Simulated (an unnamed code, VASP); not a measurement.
## One calculation of TaN, two programs

Contents of INCAR:

```
  PREC = Accurate
  ENCUT = 520
  EDIFF = 1E-6
  ISMEAR = 0
  SIGMA = 0.15
  LREAL = False
  LASPH = True
  NELM = 100
  ALGO = Normal
  ISIF = 2
  LWAVE = False
  LCHARG = False
  GGA = PS
  NBANDS = 15
```

KPOINTS

```
regular mesh
0
Gamma
  18 18 18
```

POSCAR

```
TaN
1.0
    0.0000000000      2.1245250000      2.1790000000
    2.2334750000      0.0000000000      2.1790000000
    2.2334750000      2.1245250000      0.0000000000
Ta N
1 1
Direct
    0.5000000000      0.5000000000      0.5000000000
    0.0000000000      0.0000000000      0.0000000000
```

Input for the unnamed code:

```yaml
crystal:
  lattice:
    - [0.0, 2.124525, 2.179]
    - [2.233475, 0.0, 2.179]
    - [2.233475, 2.124525, 0.0]
  atoms:
    - { symbol: Ta, position: [0.5, 0.5, 0.5] }
    - { symbol: "N", position: [0.0, 0.0, 0.0] }
basis:
  ecutwfc: 420
kpoints:
  mp_grid: { grid: [18, 18, 18] }
hamiltonian:
  xc: pbesol
scf:
  occupations: { method: gaussian, width: 0.15 }
output:
  forces: true
  stress: true
  eigenvalues: true
```

Change from the starting cell: strain +0.0250 x Voigt [1, -1, 0, 0, 0, 0], atoms carried along.

Alike in both runs: task single point; functional PBEsol; k mesh 18 × 18 × 18; occupations gaussian, width 0.15 eV; no spin polarisation.

|  | VASP | unnamed code |
| --- | --- | --- |
| version | VASP 6.6.1 | unnamed code |
| potentials or method | VASP PAW PBE potentials, release 64 (Ta_pv, N) | scalar-relativistic, plane waves, PAW |
| plane-wave cutoff (eV) | 520 | 420 |
| valence electrons in the cell | 16 | 18 |

|  | VASP | unnamed code | unnamed code less VASP |
| --- | --- | --- | --- |
| gap on the k mesh at the Fermi level (eV) | none | none | - |
| pressure (GPa) | 7.5 | 6.4 | -1.08 |
| traceless stress, the component that is largest in VASP (GPa) | 17.80 | 17.63 | -0.165 |

VASP's potentials were made for PBE, not for PBEsol. A gap of «none» marks a metal or a gap that the smearing closes. With one functional, cell and mesh, what is left measures potentials, basis and numerics. VASP's potentials hold 16 valence electrons a cell and the unnamed code's 18, so a difference there can come from the potentials and not from the codes.

Spin-orbit coupling is off throughout.

Run times:

- unnamed code: 12 s of wall time on 1 thread of an Intel Xeon Platinum 8488C (Sapphire Rapids), started by `dft run input.yaml --threads 1 --pin off --max-ram 2560MiB --backend cpu --events-out ev --progress --plain --runs-dir out`.

Each run was timed once on a host shared with other jobs, which can slow it. A run may also have computed things that aren't shown. The unnamed code was a development build.
